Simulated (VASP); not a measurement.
# I (Cmce) in VASP: notebook

The runs below take I through single point, relaxation of cell and atoms, with PBE, PBE+D4, LDA.

Everything below comes from runs of VASP 6.6.1. Logs are shortened: lines on timing, memory, paths and dates and some standing lists are left out, and cuts for length are marked.

**1. The cell of the first run**

The structure is orthorhombic, space group Cmce (No. 64). Conventional cell: a = 8.991 Å, b = 4.630 Å, c = 9.833 Å, α = 90.00°, β = 90.00°, γ = 90.00°. I (site symmetry m) has 3 I at 2.81 to 3.42 Å within 3.7 Å.

**2. Single point, PBE**

INCAR

```
PREC = Accurate ; ENCUT = 520
EDIFF = 1E-6 ; ISMEAR = 0
SIGMA = 0.01 ; LREAL = False
LASPH = True ; NELM = 80
ALGO = Normal ; ISIF = 2
LWAVE = False ; LCHARG = False
GGA = PE ; NBANDS = 22
```

KPOINTS

```
Automatic mesh
0
Gamma
  6 6 2
```

POSCAR

```
I
1.0
    5.0276349376      0.5402724797      0.0000000000
    2.4802965579      4.4064879897      0.0000000000
    0.0000000000      0.0000000000      9.8332720077
I
4
Direct
    0.8417771031      0.1582228969      0.8780007115
    0.3417771031      0.6582228969      0.6219992885
    0.1582228969      0.8417771031      0.1219992885
    0.6582228969      0.3417771031      0.3780007115
```

Potentials or basis: VASP PAW PBE potentials, release 64 (I).

Launch:

```sh
> cat potpaw_PBE.64/I/POTCAR > POTCAR
> mpirun -np 1 vasp_std > vasp.out
```

OUTCAR:

```text
PREC = Accurate
   ENCUT = 520
   EDIFF = 1E-6
   ISMEAR = 0
   LREAL = False
   LASPH = True
   NELM = 80
   ISIF = 2
   GGA = PE

 ion  position               nearest neighbor table
   1  0.842  0.158  0.878-   3 2.81   2 3.42   2 3.42
   2  0.342  0.658  0.622-   4 2.81   1 3.42   1 3.42
   3  0.158  0.842  0.122-   1 2.81   4 3.42   4 3.42
   4  0.658  0.342  0.378-   2 2.81   3 3.42   3 3.42

  LATTYP: Found a base centered orthorhombic cell.
 ALAT       =     4.6299627634
 B/A-ratio  =     1.9419330030
 C/A-ratio  =     2.1238339292

  Lattice vectors:

 A1 = (  -2.4802965579,  -4.4064879897,   0.0000000000)
 A2 = (   5.0276349376,   0.5402724797,   0.0000000000)
 A3 = (   0.0000000000,   0.0000000000,   9.8332720077)

Analysis of symmetry for initial positions (statically):
=====================================================================
 Subroutine PRICEL returns:
 Original cell was already a primitive cell.

 Routine SETGRP: Setting up the symmetry group for a
 base centered orthorhombic supercell.

 Subroutine GETGRP returns: Found  8 space group operations
 (whereof  4 operations were pure point group operations)
 out of a pool of  8 trial point group operations.

The static configuration has the point symmetry C_2h.
 The point group associated with its full space group is D_2h.

Analysis of symmetry for dynamics (positions and initial velocities):
=====================================================================
 Subroutine PRICEL returns:
 Original cell was already a primitive cell.

 Routine SETGRP: Setting up the symmetry group for a
 base centered orthorhombic supercell.

 Subroutine GETGRP returns: Found  8 space group operations
 (whereof  4 operations were pure point group operations)
 out of a pool of  8 trial point group operations.

The dynamic configuration has the point symmetry C_2h.
 The point group associated with its full space group is D_2h.

 Subroutine INISYM returns: Found  8 space group operations
 (whereof  4 operations are pure point group operations),
 and found     1 'primitive' translations

----------------------------------------------------------------------------------------

                                     Primitive cell

  volume of cell :     204.6715

  direct lattice vectors                    reciprocal lattice vectors
     5.027634938  0.540272480  0.000000000     0.211706088 -0.119163806  0.000000000
     2.480296558  4.406487990  0.000000000    -0.025956947  0.241548582  0.000000000
     0.000000000  0.000000000  9.833272008     0.000000000  0.000000000  0.101695549

  length of vectors
     5.056580605  5.056580605  9.833272008     0.242939253  0.242939253  0.101695549

  position of ions in fractional coordinates (direct lattice)
     0.841777103  0.158222897  0.878000712
     0.341777103  0.658222897  0.621999288
     0.158222897  0.841777103  0.121999288
     0.658222897  0.341777103  0.378000712

  ion indices of the primitive-cell ions
   primitive index   ion index
                 1           1
                 2           2
                 3           3
                 4           4

----------------------------------------------------------------------------------------

 KPOINTS: Automatic mesh

Automatic generation of k-mesh.
 Grid dimensions read from file:
 generate k-points for:    6    6    2

 Generating k-lattice:

  Cartesian coordinates                     Fractional coordinates (reciprocal lattice)
     0.035284348 -0.019860634  0.000000000     0.166666667  0.000000000  0.000000000
    -0.004326158  0.040258097  0.000000000     0.000000000  0.166666667  0.000000000
     0.000000000  0.000000000  0.050847775     0.000000000  0.000000000  0.500000000

  Length of vectors
     0.040489875  0.040489875  0.050847775

  Shift w.r.t. Gamma in fractional coordinates (k-lattice)
     0.000000000  0.000000000  0.000000000

 Subroutine IBZKPT returns following result:
 ===========================================

 Found     26 irreducible k-points:

 Following reciprocal coordinates:
            Coordinates               Weight
  0.000000  0.000000  0.000000      1.000000
  0.166667  0.000000  0.000000      4.000000
  0.333333 -0.000000  0.000000      4.000000
  0.500000 -0.000000  0.000000      2.000000
  0.166667  0.166667  0.000000      2.000000
  0.333333  0.166667  0.000000      4.000000
[... 16 lines left out ...]
  0.333333  0.333333  0.500000      2.000000
  0.500000  0.333333  0.500000      4.000000
 [... further k-points ...]
   k-points           NKPTS =     26   k-points in BZ     NKDIM =     26   number of bands    NBANDS=     22
   number of dos      NEDOS =    301   number of ions     NIONS =      4
   total plane-waves  NPLWV = 128000
   dimension x,y,z NGX =    40 NGY =   40 NGZ =   80
   dimension x,y,z NGXF=    80 NGYF=   80 NGZF=  160
   ions per type =               4
   NGX,Y,Z   is equivalent  to a cutoff of  13.15, 13.15, 13.53 a.u.
   NGXF,Y,Z  is equivalent  to a cutoff of  26.30, 26.30, 27.05 a.u.
 SYSTEM =  unknown system
   PREC   = accura    normal or accurate (medium, high low for compatibility)
   ISTART =      0    job   : 0-new  1-cont  2-samecut
   ICHARG =      2    charge: 1-file 2-atom 10-const
   ISPIN  =      1    spin polarized calculation?
   LNONCOLLINEAR =      F non collinear calculations
   LSORBIT =      F    spin-orbit coupling
   LASPH  =      T    aspherical Exc in radial PAW
   ENCUT  =  520.0 eV  38.22 Ry    6.18 a.u.   9.40  9.40 18.28*2*pi/ulx,y,z
   NELM   =     80;   NELMIN=  2; NELMDL= -5     # of ELM steps
   EDIFF  = 0.1E-05   stopping-criterion for ELM
   LREAL  =      F    real-space projection
   EDIFFG = 0.1E-04   stopping-criterion for IOM
   NSW    =      0    number of steps for IOM
   IBRION =     -1    ionic relax: 0-MD 1-quasi-New 2-CG
   NFREE  =      0    steps in history (QN), initial steepest desc. (CG)
   ISIF   =      2    stress and relaxation
   ISYM   =      2    0-nonsym 1-usesym 2-fastsym
   POTIM  = 0.5000    time-step for ionic-motion
   TEBEG  =    0.0;   TEEND  =   0.0 temperature during run
   PSTRESS=    0.0 pullay stress
   NELECT =      28.0000    total number of electrons
   NUPDOWN=      -1.0000    fix difference up-down
   EMIN   =  10.00;   EMAX   =-10.00  energy-range for DOS
   EFERMI =   0.00;   METHOD = LEGACY
   ISMEAR =     0;   SIGMA  =   0.01  broadening in eV -4-tet -1-fermi 0-gaus
   EFERMI_NEDOS =   21; number of points for ismear=-14 and -15
   IALGO  =     38    algorithm
   IMIX   =      4    mixing-type and parameters
     AMIX     =   0.40;   BMIX     =  1.00
     AMIX_MAG =   1.60;   BMIX_MAG =  1.00
  volume/ion in A,a.u.               =      51.17       345.30
  Fermi-wavevector in a.u.,A,eV,Ry     =   0.843545  1.594069  9.681480  0.711569
  Thomas-Fermi vector in A             =   1.958430
   LORBIT       =      0    0 simple, 1 ext, 2 COOP (PROOUT), +10 PAW based schemes
   GGA     = PE    functional components
   LHFCALC =     F    Hartree Fock is set to
   AEXX    =    0.0000 exact exchange contribution
   IVDW    =     0    specifies the selected vdW correction
   LEPSILON=     F    determine dielectric tensor
   LRPA    =     F    only Hartree local field effects (RPA)
 non-spin polarized calculation
 Gauss-broadening in eV      SIGMA  =   0.01
  energy-cutoff  :      520.00
  volume of cell :      204.67
 maximum number of plane-waves:      5553
 NGX is ok and might be reduce to    40

 number of electron      28.0000000 magnetization

 Free energy of the ion-electron system (eV)
  ---------------------------------------------------
  ext. energy  EPLUGINS =         0.00000000
  ---------------------------------------------------
  free energy    TOTEN  =        -6.08637559 eV

  energy without entropy =       -6.08637559  energy(sigma->0) =       -6.08637559

 E-fermi :   1.1662     XC(G=0):  -7.1274

 val. band max:        1.0630748471   @ k =   0.0000   0.0000   0.0000
 cond. band min:       2.1227785610   @ k =   0.5000   0.5000   0.0000
 fundamental gap:      1.0597037139
 Fermi energy:         1.1662334450

 k-point     1 :       0.0000    0.0000    0.0000
  band No.  band energies     occupation
      1     -12.1433      2.00000
      2     -11.5060      2.00000
      3     -10.6115      2.00000
      4      -9.5038      2.00000
      5      -3.1978      2.00000
      6      -1.9290      2.00000
[... 14 lines left out ...]
     21       8.5121      0.00000
     22       8.7685      0.00000

 k-point     2 :       0.1667    0.0000    0.0000
  band No.  band energies     occupation
      1     -12.0632      2.00000
      2     -11.4982      2.00000
      3     -10.5501      2.00000
      4      -9.6031      2.00000
      5      -3.2010      2.00000
      6      -2.2252      2.00000
[... 14 lines left out ...]
     21       8.2156      0.00000
     22       8.5710      0.00000

 k-point     3 :       0.3333   -0.0000    0.0000
  band No.  band energies     occupation
      1     -11.8596      2.00000
      2     -11.5161      2.00000
      3     -10.3830      2.00000
      4      -9.8530      2.00000
      5      -3.2842      2.00000
      6      -2.8945      2.00000
[... 14 lines left out ...]
     21       8.3901      0.00000
     22       8.9519      0.00000

 k-point     4 :       0.5000   -0.0000    0.0000
  band No.  band energies     occupation
      1     -11.6386      2.00000
      2     -11.6386      2.00000
      3     -10.1407      2.00000
      4     -10.1407      2.00000
      5      -3.2812      2.00000
      6      -3.2812      2.00000
[... 14 lines left out ...]
     21       9.6412      0.00000
     22       9.6412      0.00000

 k-point     5 :       0.1667    0.1667    0.0000
  band No.  band energies     occupation
      1     -12.1274      2.00000
      2     -11.4949      2.00000
      3     -10.5977      2.00000
      4      -9.5008      2.00000
      5      -3.1809      2.00000
      6      -1.9464      2.00000
[... 14 lines left out ...]
     21       8.2412      0.00000
     22       8.5249      0.00000

 k-point     6 :       0.3333    0.1667    0.0000
  band No.  band energies     occupation
      1     -12.0376      2.00000
      2     -11.4822      2.00000
      3     -10.5279      2.00000
      4      -9.6010      2.00000
      5      -3.1780      2.00000
      6      -2.2530      2.00000
[... 14 lines left out ...]
     21       8.1237      0.00000
     22       8.6774      0.00000

 k-point     7 :       0.5000    0.1667    0.0000
  band No.  band energies     occupation
      1     -11.8376      2.00000
      2     -11.5088      2.00000
      3     -10.3630      2.00000
      4      -9.8581      2.00000
      5      -3.2691      2.00000
      6      -2.9182      2.00000
[... 324 lines left out ...]
      6      -2.9842      2.00000
[... 14 lines left out ...]
     21       8.7875      0.00000
     22       8.7875      0.00000

 k-point    21 :      -0.3333    0.1667    0.5000
  band No.  band energies     occupation
      1     -11.6377      2.00000
      2     -11.6377      2.00000
      3     -10.1435      2.00000
      4     -10.1435      2.00000
      5      -3.0013      2.00000
      6      -3.0013      2.00000
[... 14 lines left out ...]
     21       8.4514      0.00000
     22       8.4514      0.00000

 k-point    22 :      -0.1667    0.1667    0.5000
  band No.  band energies     occupation
      1     -11.7221      2.00000
      2     -11.7221      2.00000
      3     -10.0978      2.00000
      4     -10.0978      2.00000
      5      -2.9897      2.00000
      6      -2.9897      2.00000
[... 14 lines left out ...]
     21       8.4332      0.00000
     22       8.4332      0.00000

 k-point    23 :       0.3333    0.3333    0.5000
  band No.  band energies     occupation
      1     -11.8648      2.00000
      2     -11.8648      2.00000
      3      -9.9655      2.00000
      4      -9.9655      2.00000
      5      -2.6257      2.00000
      6      -2.6257      2.00000
[... 14 lines left out ...]
     21       8.2821      0.00000
     22       8.2821      0.00000

 k-point    24 :       0.5000    0.3333    0.5000
  band No.  band energies     occupation
      1     -11.8023      2.00000
      2     -11.8023      2.00000
      3      -9.9974      2.00000
      4      -9.9974      2.00000
      5      -2.7934      2.00000
      6      -2.7934      2.00000
[... 14 lines left out ...]
     21       8.7165      0.00000
     22       8.7165      0.00000

 [... further k-points ...]

------------------------ aborting loop because EDIFF is reached ----------------------------------------

  FORCE on cell =-STRESS in cart. coord.  units (eV):
  Direction    XX          YY          ZZ          XY          YZ          ZX
  --------------------------------------------------------------------------------------
  -------------------------------------------------------------------------------------
  Total       -0.0030740     -0.0315084     -0.0927412      0.0331065      0.0000000     -0.0000000
  in kB       -0.0240635     -0.2466493     -0.7259822      0.2591595      0.0000000     -0.0000000
  external PRESSURE =      -0.3322316 kB  Pullay stress =       0.0000000 kB

 VOLUME and BASIS-vectors are now :
 -----------------------------------------------------------------------------
  energy-cutoff  :      520.00
  volume of cell :      204.67
      direct lattice vectors                 reciprocal lattice vectors
     5.027634938  0.540272480  0.000000000     0.211706088 -0.119163806  0.000000000
     2.480296558  4.406487990  0.000000000    -0.025956947  0.241548582  0.000000000
     0.000000000  0.000000000  9.833272008     0.000000000  0.000000000  0.101695549

 POSITION                                       TOTAL-FORCE (eV/Angst)
 -----------------------------------------------------------------------------------
      4.62459      1.15200      8.63362         0.005487     -0.008327      0.017237
      3.35092      3.08510      6.11629         0.005487     -0.008327     -0.017237
      2.88334      3.79476      1.19965        -0.005487      0.008327     -0.017237
      4.15701      1.86166      3.71698        -0.005487      0.008327      0.017237
 -----------------------------------------------------------------------------------
    total drift:                                0.000000      0.000000      0.000000

  FREE ENERGIE OF THE ION-ELECTRON SYSTEM (eV)
  ---------------------------------------------------
  free  energy   TOTEN  =        -6.0863755891 eV

  energy  without entropy=       -6.0863755891  energy(sigma->0) =       -6.08637559
```

Run time: 3.3 min. Hardware: 1 thread of Oxide Virtual Turin-like, shared host; peak memory 0.34 GiB.

Results:

* Free energy: -6.0864 eV
* Pressure: 0.0 GPa
* Largest force: 0.020 eV/Å
* Band gap on the k mesh: 1.06 eV (least direct gap 1.08 eV)

Forces on the atoms (eV/Å):
```
I    0.005 -0.008  0.017
I    0.005 -0.008 -0.017
I   -0.005  0.008 -0.017
I   -0.005  0.008  0.017
```

Caveat: spin-orbit coupling is left out, which moves the levels of the heavy elements. A k mesh can miss the band edges.

(Continued in part 2 of 2.)
